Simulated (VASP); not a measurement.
Wanted: the native input for a VASP 6.6.1 run.

- Task: single point
- Functional: PBEsol
- Dispersion: D3(BJ)
- Potentials or basis: VASP PAW PBE potentials, release 64 (In_d, Se)
- Cutoff: 520 eV
- k mesh: 10 × 10 × 10
- Occupations: gaussian, width 0.15 eV
- Spin: no spin polarisation
- Dipole correction: no
- Further INCAR settings: ALGO = Normal; EDIFF = 1e-07; NBANDS = 30

The structure of In3Se lies in POSCAR:

```
In3Se
1.0
    4.6465578347      0.0000000000      0.0000000000
    0.0000000000      4.6465578347      0.0000000000
    0.0000000000      0.0000000000      4.7404183029
In Se
3 1
Direct
    0.0000000000      0.5000000000      0.5000000000
    0.5000000000      0.0000000000      0.5000000000
    0.5000000000      0.5000000000      0.0000000000
    0.0000000000      0.0000000000      0.0000000000
```

The input as run:

INCAR

```
SYSTEM = In3Se
PREC     = Accurate       ! precision mode
ENCUT    = 520            ! plane-wave cutoff, eV
EDIFF    = 1E-7           ! SCF threshold, eV
ISMEAR   = 0              ! smearing method
SIGMA    = 0.15           ! smearing width, eV
LREAL    = .FALSE.        ! projectors in reciprocal space
LASPH    = .TRUE.         ! aspherical terms in the spheres
NELM     = 80             ! most SCF steps
ALGO     = Normal         ! electronic algorithm
ISIF     = 2              ! what is computed and relaxed
LWAVE    = .FALSE.        ! write WAVECAR
LCHARG   = .FALSE.        ! write CHGCAR
GGA      = PS             ! functional
IVDW     = 12             ! dispersion correction
NBANDS   = 30             ! bands
```

KPOINTS

```
regular mesh
0
G
  10 10 10
  0 0 0
```

Potentials or basis: VASP PAW PBE potentials, release 64 (In_d, Se).

Launch:

```sh
$ cat potpaw_PBE.64/In_d/POTCAR potpaw_PBE.64/Se/POTCAR > POTCAR
$ mpirun -np 1 vasp_std > vasp.out
```

It gave:

- Pressure: -2.5 GPa
- Band gap on the k mesh: zero (an odd number of electrons rules out a gap without spin polarisation)
- Dispersion energy per atom: -0.348 eV

Caveat: the PAW data sets were made with another functional, which shifts forces and pressure a little; spin-orbit coupling is left out, which moves the levels of the heavy elements.

Run time: 4.3 min on 1 thread of Intel(R) Xeon(R) Platinum 8488C (Sapphire Rapids) (shared host), peak memory 0.44 GiB.
